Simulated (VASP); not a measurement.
Input of a VASP 6.6.1 run:

File POSCAR:

```
TaN
1.0
    2.9380000000      0.0000000000      0.0000000000
   -1.4690000000      2.5443826363      0.0000000000
    0.0000000000      0.0000000000      2.8830000000
Ta N
1 1
Direct
    0.0000000000      0.0000000000      0.5000000000
    0.6666666667      0.3333333333      0.0000000000
```

File INCAR.step1:

```
ALGO = Normal
EDIFF = 1E-5
ENCUT = 640
GGA = PE
GGA_COMPAT = F
ISIF = 2
ISMEAR = -1
KPAR = 8
LASPH = T
LREAL = F
LWAVE = T
NBANDS = 15
NELM = 120
PREC = Accurate
SIGMA = 0.05
```

Contents of INCAR.step2:

```
AEXX = 0.25
ALGO = Normal
EDIFF = 1E-6
ENCUT = 640
GGA = PE
GGA_COMPAT = F
ISIF = 2
ISMEAR = -1
ISTART = 1
KPAR = 8
LASPH = T
LCHARG = T
LHFCALC = T
LREAL = F
LVHAR = T
LWAVE = F
NBANDS = 15
NELM = 120
PREC = Accurate
PRECFOCK = Normal
SIGMA = 0.05
```

KPOINTS

```
k-points
0
Gamma
  6 6 4
```

Potentials or basis: VASP PAW PBE potentials, release 64 (Ta_pv, N).

The run is started by

```sh
$ cat potpaw_PBE.64/Ta_pv/POTCAR potpaw_PBE.64/N/POTCAR > POTCAR
$ cp INCAR.step1 INCAR
$ mpirun -np 8 vasp_std > vasp.out
$ cp INCAR.step2 INCAR
$ mpirun -np 8 vasp_std > vasp.out
```

(1) What does it give for the pressure?

(2) What does it give for the band gap on the k mesh?

Results:

(1) -3.9 GPa.

(2) zero (bands 8 and 9 overlap by 0.18 eV).

Caveat: the k points lie up to 0.54 Å⁻¹ apart; the PAW data sets were made with another functional, which shifts forces and pressure a little; spin-orbit coupling is left out, which moves the levels of the heavy elements.

The PBE0 single point behind this (2 atoms in its input) needed 7.7 min on 8 MPI ranks of AMD EPYC 7R43 (Zen 3). The host was shared with other jobs, which can slow a run.
